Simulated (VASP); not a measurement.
# CaZn (P-6m2) in VASP: a series of runs

CaZn is run at these levels: LDA; tasks: single point.

Program: VASP 6.6.1. These are calculated values, not measurements. Logs are shortened: lines on timing, memory, paths and dates and some standing lists are left out, and cuts for length are marked.

## 1. The cell of the first run

It takes space group P-6m2 (No. 187, hexagonal). Conventional cell: a = 4.136 Å, b = 4.136 Å, c = 3.886 Å, α = 90.00°, β = 90.00°, γ = 120.00°. Ca (site symmetry -6m2) has 6 Zn at 3.08 Å and 8 Ca at 3.89 to 4.14 Å within 4.2 Å. Zn (site symmetry -6m2) has 6 Ca at 3.08 Å and 8 Zn at 3.89 to 4.14 Å within 4.2 Å.

## 2. Single point, LDA

File INCAR:

```
SYSTEM = CaZn
ALGO = Fast
EDIFF = 1E-7
ENCUT = 520
ISIF = 2
ISMEAR = 0
LASPH = .True.
LCHARG = .False.
LREAL = .False.
LWAVE = .False.
NBANDS = 18
NELM = 100
PREC = Accurate
SIGMA = 0.15
```

File KPOINTS:

```
k-points
0
Gamma
  15 15 12
  0 0 0
```

File POSCAR:

```
CaZn
1.0
    4.1362837444      0.0000000000      0.0000000000
   -2.0681418722      3.5821267999      0.0000000000
    0.0000000000      0.0000000000      3.8859466152
Ca Zn
1 1
Direct
    0.0000000000      0.0000000000      0.0000000000
    0.6666666667      0.3333333333      0.5000000000
```

Potentials or basis: VASP PAW LDA potentials, release 64 (Ca_sv, Zn).

The run is started by

```sh
cat potpaw_LDA.64/Ca_sv/POTCAR potpaw_LDA.64/Zn/POTCAR > POTCAR
mpirun -np 1 vasp_std > vasp.out
```

OUTCAR:

```text
SYSTEM = CaZn
   EDIFF = 1E-7
   ENCUT = 520
   ISIF = 2
   ISMEAR = 0
   LASPH = .True.
   LREAL = .False.
   NELM = 100
   PREC = Accurate

 ion  position               nearest neighbor table
   1  0.000  0.000  0.000-   2 3.08   2 3.08   2 3.08   2 3.08   2 3.08   2 3.08
   2  0.667  0.333  0.500-   1 3.08   1 3.08   1 3.08   1 3.08   1 3.08   1 3.08

  LATTYP: Found a hexagonal cell.
 ALAT       =     4.1362837444
 C/A-ratio  =     0.9394777668

  Lattice vectors:

 A1 = (   4.1362837444,   0.0000000000,   0.0000000000)
 A2 = (  -2.0681418722,   3.5821267999,   0.0000000000)
 A3 = (   0.0000000000,   0.0000000000,   3.8859466152)

Analysis of symmetry for initial positions (statically):
=====================================================================
 Subroutine PRICEL returns:
 Original cell was already a primitive cell.

 Routine SETGRP: Setting up the symmetry group for a
 hexagonal supercell.

 Subroutine GETGRP returns: Found 12 space group operations
 (whereof 12 operations were pure point group operations)
 out of a pool of 24 trial point group operations.

The static configuration has the point symmetry D_3h.

Analysis of symmetry for dynamics (positions and initial velocities):
=====================================================================
 Subroutine PRICEL returns:
 Original cell was already a primitive cell.

 Routine SETGRP: Setting up the symmetry group for a
 hexagonal supercell.

 Subroutine GETGRP returns: Found 12 space group operations
 (whereof 12 operations were pure point group operations)
 out of a pool of 24 trial point group operations.

The dynamic configuration has the point symmetry D_3h.

 Subroutine INISYM returns: Found 12 space group operations
 (whereof 12 operations are pure point group operations),
 and found     1 'primitive' translations

----------------------------------------------------------------------------------------

                                     Primitive cell

  volume of cell :      57.5769

  direct lattice vectors                    reciprocal lattice vectors
     4.136283744  0.000000000  0.000000000     0.241762911  0.139581882  0.000000000
    -2.068141872  3.582126800  0.000000000     0.000000000  0.279163764  0.000000000
     0.000000000  0.000000000  3.885946615     0.000000000  0.000000000  0.257337555

  length of vectors
     4.136283744  4.136283744  3.885946615     0.279163764  0.279163764  0.257337555

  position of ions in fractional coordinates (direct lattice)
[... 79 lines left out ...]
   EDIFF  = 0.1E-06   stopping-criterion for ELM
   LREAL  =      F    real-space projection
   EDIFFG = 0.1E-05   stopping-criterion for IOM
   NSW    =      0    number of steps for IOM
   IBRION =     -1    ionic relax: 0-MD 1-quasi-New 2-CG
   NFREE  =      0    steps in history (QN), initial steepest desc. (CG)
   ISIF   =      2    stress and relaxation
   ISYM   =      2    0-nonsym 1-usesym 2-fastsym
   POTIM  = 0.5000    time-step for ionic-motion
   TEBEG  =    0.0;   TEEND  =   0.0 temperature during run
   PSTRESS=    0.0 pullay stress
   NELECT =      22.0000    total number of electrons
   NUPDOWN=      -1.0000    fix difference up-down
   EMIN   =  10.00;   EMAX   =-10.00  energy-range for DOS
   EFERMI =   0.00;   METHOD = LEGACY
   ISMEAR =     0;   SIGMA  =   0.15  broadening in eV -4-tet -1-fermi 0-gaus
   EFERMI_NEDOS =   21; number of points for ismear=-14 and -15
   IALGO  =     68    algorithm
   IMIX   =      4    mixing-type and parameters
     AMIX     =   0.40;   BMIX     =  1.00
     AMIX_MAG =   1.60;   BMIX_MAG =  1.00
  volume/ion in A,a.u.               =      28.79       194.27
  Fermi-wavevector in a.u.,A,eV,Ry     =   1.187954  2.244908 19.201020  1.411235
  Thomas-Fermi vector in A             =   2.324094
   LORBIT       =      0    0 simple, 1 ext, 2 COOP (PROOUT), +10 PAW based schemes
   GGA     = CA    functional components
   LHFCALC =     F    Hartree Fock is set to
   AEXX    =    0.0000 exact exchange contribution
   IVDW    =     0    specifies the selected vdW correction
   LEPSILON=     F    determine dielectric tensor
   LRPA    =     F    only Hartree local field effects (RPA)
 non-spin polarized calculation
 RMM-DIIS sequential band-by-band and
 Gauss-broadening in eV      SIGMA  =   0.15
  energy-cutoff  :      520.00
  volume of cell :       57.58
 maximum number of plane-waves:      1575
 NGX is ok and might be reduce to    32

 number of electron      21.9999991 magnetization

 Free energy of the ion-electron system (eV)
  ---------------------------------------------------
  ext. energy  EPLUGINS =         0.00000000
  ---------------------------------------------------
  free energy    TOTEN  =        -4.03797181 eV

  energy without entropy =       -4.02371621  energy(sigma->0) =       -4.03084401

 E-fermi :   1.6227     XC(G=0):  -9.0294

 val. band max:        1.6149194583   @ k =   0.4000   0.0000   0.4167
 cond. band min:       1.6416088778   @ k =   0.2000   0.0000   0.2500
 fundamental gap:      0.0266894195
 Fermi energy:         1.6227240316

 k-point     1 :       0.0000    0.0000    0.0000
  band No.  band energies     occupation
      1     -39.3396      2.00000
      2     -20.6249      2.00000
      3     -20.6140      2.00000
      4     -20.6140      2.00000
      5      -5.6585      2.00000
      6      -5.5994      2.00000
[... 481 lines left out ...]
      5      -5.6325      2.00000
      6      -5.6071      2.00000
[... 10 lines left out ...]
     17       5.8905      0.00000
     18       9.5063      0.00000

 [... further k-points ...]

------------------------ aborting loop because EDIFF is reached ----------------------------------------

  FORCE on cell =-STRESS in cart. coord.  units (eV):
  Direction    XX          YY          ZZ          XY          YZ          ZX
  --------------------------------------------------------------------------------------
  -------------------------------------------------------------------------------------
  Total       -1.1137257     -1.1137257     -0.7466584      0.0000000      0.0000000     -0.0000000
  in kB      -30.9913669    -30.9913669    -20.7770757      0.0000000      0.0000000     -0.0000000
  external PRESSURE =     -27.5866032 kB  Pullay stress =       0.0000000 kB

 VOLUME and BASIS-vectors are now :
 -----------------------------------------------------------------------------
  energy-cutoff  :      520.00
  volume of cell :       57.58
      direct lattice vectors                 reciprocal lattice vectors
     4.136283744  0.000000000  0.000000000     0.241762911  0.139581882  0.000000000
    -2.068141872  3.582126800  0.000000000     0.000000000  0.279163764  0.000000000
     0.000000000  0.000000000  3.885946615     0.000000000  0.000000000  0.257337555

 POSITION                                       TOTAL-FORCE (eV/Angst)
 -----------------------------------------------------------------------------------
      0.00000      0.00000      0.00000        -0.000000      0.000000      0.000000
      2.06814      1.19404      1.94297         0.000000      0.000000      0.000000
 -----------------------------------------------------------------------------------
    total drift:                               -0.000000      0.000000      0.000000

  FREE ENERGIE OF THE ION-ELECTRON SYSTEM (eV)
  ---------------------------------------------------
  free  energy   TOTEN  =        -4.0379718102 eV

  energy  without entropy=       -4.0237162135  energy(sigma->0) =       -4.03084401
```

stdout:

```text
POSCAR found type information on POSCAR CaZn
 POSCAR found :  2 types and       2 ions
 scaLAPACK will be used
 LDA part: xc-table for (Slater(with rela. corr.)+CA(PZ))
[... 30 lines left out ...]
 num prob  num prob  num prob WARNING in EDDRMM: call to ZHEGV failed, returncode =   6  3     11
WARNING in EDDRMM: call to ZHEGV failed, returncode =   6  3     10
 num prob  num prob  num prob  num prob  num prob  num prob  num prob  num prob  num prob  num prob  num prob  num prob  num prob  num prob  num prob  num prob  num prob  num prob  num prob  num prob WARNING in EDDRMM: call to ZHEGV failed, returncode =   6  3     10
 num prob  num prob  num prob  num prob  num prob  num prob WARNING in EDDRMM: call to ZHEGV failed, returncode =   8  4     16
 num prob  num prob  num prob  num prob RMM:  18    -0.403797181020E+01   -0.61830E-07   -0.49457E-07  8903   0.327E-03
```

Run time: 93 s. Hardware: 1 thread of Intel Xeon 6975P-C (Granite Rapids), shared host; peak memory 0.31 GiB.

What came out:

```yaml
Free_energy: -4.0380 eV
Pressure: -2.8 GPa
Band_gap_on_the_k_mesh: zero (bands 11 and 12 overlap by 2.06 eV)
```

Stress tensor (GPa, compression positive):
```
-3.10  0.00  0.00
 0.00 -3.10  0.00
 0.00  0.00 -2.08
```

Levels at points of the mesh, in eV from the Fermi level:
```tsv
k point	band 7	band 8	band 9	band 10	band 11	band 12	band 13	band 14	band 15	band 16
(0.00, 0.00, 0.00)	-7.22	-7.20	-7.20	-6.04	1.31	1.72	1.72	3.75	3.92	3.92
(0.00, 0.00, 0.50)	-7.24	-7.24	-7.18	-4.11	-2.42	2.47	2.47	2.82	2.82	4.53
```

## 3. Single point, LDA

File INCAR:

```
SYSTEM = CaZn
  ALGO = Fast
  EDIFF = 1E-6
  ENCUT = 520
  GGA = CA
  ISIF = 2
  ISMEAR = 0
  LASPH = .TRUE.
  LCHARG = .FALSE.
  LREAL = .FALSE.
  LWAVE = .FALSE.
  NBANDS = 18
  NELM = 60
  PREC = Accurate
  SIGMA = 0.15
```

File KPOINTS:

```
k-points
0
G
  15 15 12
  0 0 0
```

File POSCAR:

```
CaZn
1.0
    3.6871393359      0.0000000000      0.0000000000
   -1.8435696679      3.1931563321      0.0000000000
    0.0000000000      0.0000000000      4.8903323708
Ca Zn
1 1
Direct
    0.0000000000      0.0000000000      0.0000000000
    0.6666666667      0.3333333333      0.5000000000
```

Potentials or basis: VASP PAW LDA potentials, release 64 (Ca_sv, Zn).

The run is started by

```sh
cat potpaw_LDA.64/Ca_sv/POTCAR potpaw_LDA.64/Zn/POTCAR > POTCAR
mpirun -np 1 vasp_std > vasp.out
```

It took 93 s on 1 thread of Intel Xeon 6975P-C (Granite Rapids), shared host; peak memory 0.31 GiB.

Results (log left out):

```yaml
Free_energy: -3.9112 eV
Pressure: -3.6 GPa
Band_gap_on_the_k_mesh: zero (bands 11 and 12 overlap by 1.11 eV)
```

Stress tensor (GPa, compression positive):
```
-2.19  0.00  0.00
 0.00 -2.19  0.00
 0.00  0.00 -6.56
```

Levels at points of the mesh, in eV from the Fermi level:
```csv
k point,band 9,band 10,band 11,band 12,band 13,band 14
"(0.00, 0.00, 0.00)",-6.99,-6.06,-0.05,0.63,2.52,2.52
"(0.00, 0.00, 0.50)",-6.99,-5.04,-3.18,2.41,2.73,2.73
```

Caveat: the cell stands under tension.

The gap in the log of VASP goes by the Fermi energy; the results here count the filled bands.